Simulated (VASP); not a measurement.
# AgO2 (Pa-3) in VASP: further runs

AgO2 is run at these levels: PBE; tasks: single point, relaxation of cell and atoms.

Everything below comes from runs of VASP 6.6.1. Logs are shortened: lines on timing, memory, paths and dates and some standing lists are left out, and cuts for length are marked.

## Step 1: The cell of the first run

The structure is cubic, space group Pa-3 (No. 205). The conventional cell has a = 5.375 Å, b = 5.375 Å, c = 5.375 Å, α = 90.00°, β = 90.00°, γ = 90.00°. Within 3.1 Å of Ag (site symmetry -3) lie 6 O at 2.35 Å. Within 1.9 Å of O (site symmetry 3) lie 1 O at 1.39 Å.

## Step 2: Single point, PBE

File INCAR:

```
  PREC = Accurate
  ENCUT = 520
  EDIFF = 1E-7
  ISMEAR = 0
  SIGMA = 0.2
  LREAL = F
  LASPH = T
  NELM = 80
  ALGO = Normal
  ISIF = 2
  LWAVE = F
  LCHARG = T
  GGA = PE
  LELF = T
  LVHAR = T
  NBANDS = 58
```

File KPOINTS:

```
Automatic mesh
0
Gamma
  3 3 3
```

File POSCAR:

```
AgO2
1.0
    5.3747580626      0.0000000000      0.0000000000
    0.0000000000      5.3747580626      0.0000000000
    0.0000000000      0.0000000000      5.3747580626
Ag O
4 8
Direct
    0.5000000000      0.5000000000      0.0000000000
    0.0000000000      0.5000000000      0.5000000000
    0.0000000000      0.0000000000      0.0000000000
    0.5000000000      0.0000000000      0.5000000000
    0.9251127688      0.0748872312      0.5748872312
    0.0748872312      0.9251127688      0.4251127688
    0.5748872312      0.5748872312      0.5748872312
    0.4251127688      0.4251127688      0.4251127688
    0.5748872312      0.9251127688      0.0748872312
    0.4251127688      0.0748872312      0.9251127688
    0.0748872312      0.5748872312      0.9251127688
    0.9251127688      0.4251127688      0.0748872312
```

Potentials or basis: VASP PAW PBE potentials, release 64 (Ag, O).

Started as:

```
> cat potpaw_PBE.64/Ag/POTCAR potpaw_PBE.64/O/POTCAR > POTCAR
> mpirun -np 1 vasp_std > vasp.out
```

OUTCAR:

```text
PREC = Accurate
   ENCUT = 520
   EDIFF = 1E-7
   ISMEAR = 0
   LREAL = F
   LASPH = T
   NELM = 80
   ISIF = 2
   GGA = PE

 ion  position               nearest neighbor table
   1  0.500  0.500  0.000-   7 2.35   8 2.35   9 2.35  10 2.35  11 2.35  12 2.35
   2  0.000  0.500  0.500-  11 2.35  12 2.35   7 2.35   8 2.35   5 2.35   6 2.35
   3  0.000  0.000  0.000-   5 2.35   6 2.35   9 2.35  10 2.35  11 2.35  12 2.35
   4  0.500  0.000  0.500-   9 2.35  10 2.35   7 2.35   8 2.35   5 2.35   6 2.35
   5  0.925  0.075  0.575-   6 1.39   3 2.35   4 2.35   2 2.35
   6  0.075  0.925  0.425-   5 1.39   3 2.35   4 2.35   2 2.35
   7  0.575  0.575  0.575-   8 1.39   1 2.35   4 2.35   2 2.35
   8  0.425  0.425  0.425-   7 1.39   1 2.35   4 2.35   2 2.35
   9  0.575  0.925  0.075-  10 1.39   4 2.35   1 2.35   3 2.35
  10  0.425  0.075  0.925-   9 1.39   4 2.35   1 2.35   3 2.35
  11  0.075  0.575  0.925-  12 1.39   2 2.35   3 2.35   1 2.35
  12  0.925  0.425  0.075-  11 1.39   2 2.35   3 2.35   1 2.35

  LATTYP: Found a simple cubic cell.
 ALAT       =     5.3747580626

  Lattice vectors:

 A1 = (   5.3747580626,   0.0000000000,   0.0000000000)
 A2 = (   0.0000000000,   5.3747580626,   0.0000000000)
 A3 = (   0.0000000000,   0.0000000000,   5.3747580626)

Analysis of symmetry for initial positions (statically):
=====================================================================
 Subroutine PRICEL returns:
 Original cell was already a primitive cell.

 Routine SETGRP: Setting up the symmetry group for a
 simple cubic supercell.

 Subroutine GETGRP returns: Found 24 space group operations
 (whereof  6 operations were pure point group operations)
 out of a pool of 48 trial point group operations.

The static configuration has the point symmetry S_6 .
 The point group associated with its full space group is T_h .

Analysis of symmetry for dynamics (positions and initial velocities):
=====================================================================
 Subroutine PRICEL returns:
 Original cell was already a primitive cell.

 Routine SETGRP: Setting up the symmetry group for a
 simple cubic supercell.

 Subroutine GETGRP returns: Found 24 space group operations
 (whereof  6 operations were pure point group operations)
 out of a pool of 48 trial point group operations.

The dynamic configuration has the point symmetry S_6 .
 The point group associated with its full space group is T_h .

 Subroutine INISYM returns: Found 24 space group operations
 (whereof  6 operations are pure point group operations),
 and found     1 'primitive' translations

----------------------------------------------------------------------------------------

                                     Primitive cell

  volume of cell :     155.2661

  direct lattice vectors                    reciprocal lattice vectors
     5.374758063  0.000000000  0.000000000     0.186054886  0.000000000  0.000000000
     0.000000000  5.374758063  0.000000000     0.000000000  0.186054886  0.000000000
     0.000000000  0.000000000  5.374758063     0.000000000  0.000000000  0.186054886

  length of vectors
     5.374758063  5.374758063  5.374758063     0.186054886  0.186054886  0.186054886

  position of ions in fractional coordinates (direct lattice)
     0.500000000  0.500000000  0.000000000
     0.000000000  0.500000000  0.500000000
     0.000000000  0.000000000  0.000000000
     0.500000000  0.000000000  0.500000000
     0.925112769  0.074887231  0.574887231
     0.074887231  0.925112769  0.425112769
     0.574887231  0.574887231  0.574887231
     0.425112769  0.425112769  0.425112769
     0.574887231  0.925112769  0.074887231
     0.425112769  0.074887231  0.925112769
     0.074887231  0.574887231  0.925112769
     0.925112769  0.425112769  0.074887231

  ion indices of the primitive-cell ions
   primitive index   ion index
                 1           1
                 2           2
                 3           3
                 4           4
                 5           5
                 6           6
                 7           7
                 8           8
                 9           9
                10          10
                11          11
                12          12

----------------------------------------------------------------------------------------

 KPOINTS: Automatic mesh

Automatic generation of k-mesh.
 Grid dimensions read from file:
 generate k-points for:    3    3    3

 Generating k-lattice:

  Cartesian coordinates                     Fractional coordinates (reciprocal lattice)
     0.062018295  0.000000000  0.000000000     0.333333333  0.000000000  0.000000000
     0.000000000  0.062018295  0.000000000     0.000000000  0.333333333  0.000000000
     0.000000000  0.000000000  0.062018295     0.000000000  0.000000000  0.333333333

  Length of vectors
     0.062018295  0.062018295  0.062018295

  Shift w.r.t. Gamma in fractional coordinates (k-lattice)
[... 48 lines left out ...]
   IALGO  =     38    algorithm
   IMIX   =      4    mixing-type and parameters
     AMIX     =   0.40;   BMIX     =  1.00
     AMIX_MAG =   1.60;   BMIX_MAG =  1.00
  volume/ion in A,a.u.               =      12.94        87.32
  Fermi-wavevector in a.u.,A,eV,Ry     =   1.375029  2.598428 25.724599  1.890705
  Thomas-Fermi vector in A             =   2.500402
   LORBIT       =      0    0 simple, 1 ext, 2 COOP (PROOUT), +10 PAW based schemes
   GGA     = PE    functional components
   LHFCALC =     F    Hartree Fock is set to
   AEXX    =    0.0000 exact exchange contribution
   IVDW    =     0    specifies the selected vdW correction
   LEPSILON=     F    determine dielectric tensor
   LRPA    =     F    only Hartree local field effects (RPA)
 non-spin polarized calculation
 Gauss-broadening in eV      SIGMA  =   0.20
  energy-cutoff  :      520.00
  volume of cell :      155.27
 maximum number of plane-waves:      4197
 NGX is ok and might be reduce to    40
   NGX = 19   NGY = 19   NGZ = 19

 number of electron      91.9999902 magnetization

 Free energy of the ion-electron system (eV)
  ---------------------------------------------------
  ext. energy  EPLUGINS =         0.00000000
  ---------------------------------------------------
  free energy    TOTEN  =       -50.18778856 eV

  energy without entropy =      -50.01476562  energy(sigma->0) =      -50.10127709

 E-fermi :   4.2205     XC(G=0): -10.6157

 val. band max:        4.1179539554   @ k =   0.3333   0.0000   0.0000
 cond. band min:       4.2475255888   @ k =   0.3333   0.3333   0.0000
 fundamental gap:      0.1295716334
 Fermi energy:         4.2204626796

 k-point     1 :       0.0000    0.0000    0.0000
  band No.  band energies     occupation
      1     -19.0149      2.00000
      2     -18.8217      2.00000
      3     -18.8217      2.00000
      4     -18.8217      2.00000
      5     -11.1258      2.00000
      6     -11.1258      2.00000
[... 50 lines left out ...]
     57      12.9182      0.00000
     58      12.9182      0.00000

 k-point     2 :       0.3333    0.0000    0.0000
  band No.  band energies     occupation
      1     -18.9576      2.00000
      2     -18.8606      2.00000
      3     -18.8115      2.00000
      4     -18.8114      2.00000
      5     -11.1689      2.00000
      6     -11.1661      2.00000
[... 50 lines left out ...]
     57      12.8301      0.00000
     58      12.9727      0.00000

 k-point     3 :       0.3333    0.3333    0.0000
  band No.  band energies     occupation
      1     -18.9114      2.00000
      2     -18.8381      2.00000
      3     -18.8381      2.00000
      4     -18.8134      2.00000
      5     -11.2033      2.00000
      6     -11.1892      2.00000
[... 50 lines left out ...]
     57      12.1889      0.00000
     58      12.8270      0.00000

 k-point     4 :       0.3333    0.3333    0.3333
  band No.  band energies     occupation
      1     -18.8768      2.00000
      2     -18.8276      2.00000
      3     -18.8276      2.00000
      4     -18.8276      2.00000
      5     -11.2346      2.00000
      6     -11.2346      2.00000
[... 50 lines left out ...]
     57      11.3213      0.00000
     58      11.3574      0.00000

------------------------ aborting loop because EDIFF is reached ----------------------------------------

  FORCE on cell =-STRESS in cart. coord.  units (eV):
  Direction    XX          YY          ZZ          XY          YZ          ZX
  --------------------------------------------------------------------------------------
  -------------------------------------------------------------------------------------
  Total        0.6762418      0.6762418      0.6762418     -0.0000000      0.0000000     -0.0000000
  in kB        6.9780787      6.9780787      6.9780787     -0.0000000      0.0000000     -0.0000000
  external PRESSURE =       6.9780787 kB  Pullay stress =       0.0000000 kB

 VOLUME and BASIS-vectors are now :
 -----------------------------------------------------------------------------
  energy-cutoff  :      520.00
  volume of cell :      155.27
      direct lattice vectors                 reciprocal lattice vectors
     5.374758063  0.000000000  0.000000000     0.186054886  0.000000000  0.000000000
     0.000000000  5.374758063  0.000000000     0.000000000  0.186054886  0.000000000
     0.000000000  0.000000000  5.374758063     0.000000000  0.000000000  0.186054886

 POSITION                                       TOTAL-FORCE (eV/Angst)
 -----------------------------------------------------------------------------------
      2.68738      2.68738      0.00000        -0.000000      0.000000     -0.000000
      0.00000      2.68738      2.68738        -0.000000      0.000000     -0.000000
      0.00000      0.00000      0.00000        -0.000000      0.000000     -0.000000
      2.68738      0.00000      2.68738        -0.000000      0.000000     -0.000000
      4.97226      0.40250      3.08988        -0.170547      0.170547      0.170547
      0.40250      4.97226      2.28488         0.170547     -0.170547     -0.170547
      3.08988      3.08988      3.08988         0.170547      0.170547      0.170547
      2.28488      2.28488      2.28488        -0.170547     -0.170547     -0.170547
      3.08988      4.97226      0.40250         0.170547     -0.170547      0.170547
      2.28488      0.40250      4.97226        -0.170547      0.170547     -0.170547
      0.40250      3.08988      4.97226         0.170547      0.170547     -0.170547
      4.97226      2.28488      0.40250        -0.170547     -0.170547      0.170547
 -----------------------------------------------------------------------------------
    total drift:                               -0.000000      0.000000     -0.000000

  FREE ENERGIE OF THE ION-ELECTRON SYSTEM (eV)
  ---------------------------------------------------
  free  energy   TOTEN  =       -50.1877885637 eV

  energy  without entropy=      -50.0147656172  energy(sigma->0) =      -50.10127709
```

Run time: 48 s. Hardware: 1 thread of Intel Xeon Platinum 8259CL at 2.50GHz (Skylake/Cascade Lake), shared host; peak memory 0.24 GiB.

What came out:

```yaml
Free_energy: -50.1878 eV
Pressure: 0.7 GPa
Largest_force: 0.295 eV/Å
Band_gap_on_the_k_mesh: zero (band 46 reaches 4.93 eV, above the bottom of band 47 at 3.79 eV)
```

Forces on the atoms (eV/Å):
```
Ag   0.000  0.000  0.000
Ag   0.000  0.000  0.000
Ag   0.000  0.000  0.000
Ag   0.000  0.000  0.000
O   -0.171  0.171  0.171
O    0.171 -0.171 -0.171
O    0.171  0.171  0.171
O   -0.171 -0.171 -0.171
O    0.171 -0.171  0.171
O   -0.171  0.171 -0.171
O    0.171  0.171 -0.171
O   -0.171 -0.171  0.171
```

Caveat: the k points lie up to 0.39 Å⁻¹ apart.

## Step 3: Single point, PBE

This run uses another cell than the first one, of 13.00 Å³/atom, 1.004 times its volume.

File INCAR:

```
SYSTEM = AgO2
ALGO     = Normal         ! electronic algorithm
EDIFF    = 1E-6           ! SCF threshold, eV
ENCUT    = 520            ! plane-wave cutoff, eV
GGA      = PE             ! functional
ISIF     = 2              ! what is computed and relaxed
ISMEAR   = 0              ! smearing method
LASPH    = .TRUE.         ! aspherical terms in the spheres
LCHARG   = .FALSE.        ! write CHGCAR
LREAL    = .FALSE.        ! projectors in reciprocal space
LWAVE    = .FALSE.        ! write WAVECAR
NBANDS   = 58             ! bands
NELM     = 80             ! most SCF steps
PREC     = Accurate       ! precision mode
SIGMA    = 0.2            ! smearing width, eV
```

File KPOINTS:

```
k-points
0
G
  4 4 4
  0 0 0
```

File POSCAR:

```
AgO2
1.0
    5.3826767122      0.0000000000      0.0000000000
    0.0000000000      5.3826767122      0.0000000000
    0.0000000000      0.0000000000      5.3826767122
Ag O
4 8
Direct
    0.5000000000      0.5000000000      0.0000000000
    0.0000000000      0.5000000000      0.5000000000
    0.0000000000      0.0000000000      0.0000000000
    0.5000000000      0.0000000000      0.5000000000
    0.9252975560      0.0747024440      0.5747024440
    0.0747024440      0.9252975560      0.4252975560
    0.5747024440      0.5747024440      0.5747024440
    0.4252975560      0.4252975560      0.4252975560
    0.5747024440      0.9252975560      0.0747024440
    0.4252975560      0.0747024440      0.9252975560
    0.0747024440      0.5747024440      0.9252975560
    0.9252975560      0.4252975560      0.0747024440
```

Potentials or basis: VASP PAW PBE potentials, release 64 (Ag, O).

Started as:

```
> cat potpaw_PBE.64/Ag/POTCAR potpaw_PBE.64/O/POTCAR > POTCAR
> mpirun -np 1 vasp_std > vasp.out
```

Run time: 91 s. Hardware: 1 thread of Intel Xeon Platinum 8259CL at 2.50GHz (Skylake/Cascade Lake), shared host; peak memory 0.27 GiB.

It converged, with:

```yaml
Free_energy: -50.2691 eV
Pressure: 0.3 GPa
Largest_force: 0.287 eV/Å
Band_gap_on_the_k_mesh: zero (band 46 reaches 4.88 eV, above the bottom of band 47 at 2.76 eV)
```

Forces on the atoms (eV/Å):
```
Ag   0.000  0.000  0.000
Ag   0.000  0.000  0.000
Ag   0.000  0.000  0.000
Ag   0.000  0.000  0.000
O   -0.166  0.166  0.166
O    0.166 -0.166 -0.166
O    0.166  0.166  0.166
O   -0.166 -0.166 -0.166
O    0.166 -0.166  0.166
O   -0.166  0.166 -0.166
O    0.166  0.166 -0.166
O   -0.166 -0.166  0.166
```

Levels at points of the mesh, in eV from the Fermi level:
```csv
k point,band 44,band 45,band 46,band 47,band 48,band 49
"(0.00, 0.00, 0.00)",0.68,0.68,0.68,0.71,0.71,2.09
"(0.50, 0.00, 0.00)",-0.76,-0.30,-0.30,0.58,0.58,2.77
"(0.50, 0.50, 0.00)",-1.24,-0.38,-0.38,-0.38,-0.38,3.57
"(0.50, 0.50, 0.50)",-1.58,-1.44,-1.44,-1.44,-1.44,4.18
```

## Step 4: Relaxation of cell and atoms, PBE

This run uses another cell than the first one, of 12.20 Å³/atom, 0.943 times its volume.

File INCAR:

```
SYSTEM = AgO2
ALGO = Normal
EDIFF = 1E-6
EDIFFG = -0.08
ENCUT = 600
GGA = PE
IBRION = 2
ISIF = 3
ISMEAR = 0
LASPH = .TRUE.
LCHARG = .FALSE.
LREAL = .FALSE.
LWAVE = .FALSE.
NELM = 80
NSW = 36
PREC = Accurate
SIGMA = 0.2
```

File KPOINTS:

```
k-points
0
G
  3 3 3
  0 0 0
```

File POSCAR:

```
AgO2
1.0
    5.2700000000      0.0000000000      0.0000000000
    0.0000000000      5.2700000000      0.0000000000
    0.0000000000      0.0000000000      5.2700000000
Ag O
4 8
Direct
    0.5000000000      0.5000000000      0.0000000000
    0.0000000000      0.5000000000      0.5000000000
    0.0000000000      0.0000000000      0.0000000000
    0.5000000000      0.0000000000      0.5000000000
    0.9270000000      0.0730000000      0.5730000000
    0.0730000000      0.9270000000      0.4270000000
    0.5730000000      0.5730000000      0.5730000000
    0.4270000000      0.4270000000      0.4270000000
    0.5730000000      0.9270000000      0.0730000000
    0.4270000000      0.0730000000      0.9270000000
    0.0730000000      0.5730000000      0.9270000000
    0.9270000000      0.4270000000      0.0730000000
```

Started as:

```
> cat potpaw_PBE.64/Ag/POTCAR potpaw_PBE.64/O/POTCAR > POTCAR
> mpirun -np 1 vasp_std > vasp.out
```

Run time: 4 min. Hardware: 1 thread of Intel Xeon Platinum 8259CL at 2.50GHz (Skylake/Cascade Lake), shared host; peak memory 0.27 GiB.

The run converged. Its results:

```
Free energy                            : -50.1934 eV
Relaxed volume                         : 12.95 Å³/atom
Relaxed cell                           : a = 5.376 Å, b = 5.376 Å, c = 5.376 Å, α = 90.00°, β = 90.00°, γ = 90.00°
Space group after relaxing (to 0.05 Å) : Pa-3 (No. 205)
Energy gained by relaxing              : 38.9 meV/atom
Ionic steps                            : 7
Pressure after relaxing                : -0.2 GPa
Largest force after relaxing           : 0.070 eV/Å
Band gap on the k mesh                 : zero (band 46 reaches 4.88 eV, above the bottom of band 47 at 3.76 eV)
```

Forces on the atoms (eV/Å):
```
Ag   0.000  0.000  0.000
Ag   0.000  0.000  0.000
Ag   0.000  0.000  0.000
Ag   0.000  0.000  0.000
O    0.040 -0.040 -0.040
O   -0.040  0.040  0.040
O   -0.040 -0.040 -0.040
O    0.040  0.040  0.040
O   -0.040  0.040 -0.040
O    0.040 -0.040  0.040
O   -0.040 -0.040  0.040
O    0.040  0.040 -0.040
```

Step by step:
```tsv
step	energy change (eV)	largest force (eV/Å)	pressure (GPa)	volume (Å³)
1	0.0000	2.3977	10.19	146.36
2	1.1771	2.7531	-10.26	163.42
3	-0.4271	0.4062	1.35	151.30
4	-0.4301	0.2759	1.82	150.97
5	-0.4304	0.2272	1.99	150.85
6	-0.4640	0.1150	0.38	154.06
7	-0.4670	0.0701	-0.19	155.36
```

Final structure:
```yaml
crystal:
  lattice:
    - [5.37590, 0.00000, 0.00000]
    - [0.00000, 5.37590, 0.00000]
    - [0.00000, 0.00000, 5.37590]
  atoms:
    - { symbol: Ag, position: [0.50000, 0.50000, 0.00000] }
    - { symbol: Ag, position: [0.00000, 0.50000, 0.50000] }
    - { symbol: Ag, position: [0.00000, 0.00000, 0.00000] }
    - { symbol: Ag, position: [0.50000, 0.00000, 0.50000] }
    - { symbol: O, position: [0.92439, 0.07561, 0.57561] }
    - { symbol: O, position: [0.07561, 0.92439, 0.42439] }
    - { symbol: O, position: [0.57561, 0.57561, 0.57561] }
    - { symbol: O, position: [0.42439, 0.42439, 0.42439] }
    - { symbol: O, position: [0.57561, 0.92439, 0.07561] }
    - { symbol: O, position: [0.42439, 0.07561, 0.92439] }
    - { symbol: O, position: [0.07561, 0.57561, 0.92439] }
    - { symbol: O, position: [0.92439, 0.42439, 0.07561] }
```

Levels at points of the mesh, in eV from the Fermi level:
```csv
k point,band 41,band 42,band 43,band 44,band 45,band 46,band 47,band 48
"(0.00, 0.00, 0.00)",-1.44,-1.44,-1.44,0.71,0.71,0.71,0.74,0.74
```

Caveat: the k points lie up to 0.39 Å⁻¹ apart in the final cell; the relaxation stopped at a loose force limit of 0.08 eV/Å, so its end isn't a converged minimum.

## Step 5: Overview

| task | cell | k mesh | cutoff (eV) | gap on the mesh (eV) | pressure (GPa) | largest force (eV/Å) |
| --- | --- | --- | --- | --- | --- | --- |
| single point | a = 5.375 Å, 12 atoms | 3 × 3 × 3 | 520 | none | 0.7 | 0.30 |
| single point | a = 5.383 Å, 12 atoms | 4 × 4 × 4 | 520 | none | 0.3 | 0.29 |
| relaxation of cell and atoms | relaxed from a = 5.270 Å, 12 atoms | 3 × 3 × 3 | 600 | none | -0.2 | 0.07 |

Alike in all rows: level PBE; potentials or basis VASP PAW PBE potentials, release 64 (Ag, O); no spin polarisation; smearing gaussian 0.2 eV.

Caveats: some runs use coarse meshes; the relaxation stopped at a loose force limit of 0.08 eV/Å, so its end isn't a converged minimum (some runs).

Total energies depend on the potentials used, so only differences within one code and one set of settings carry meaning.
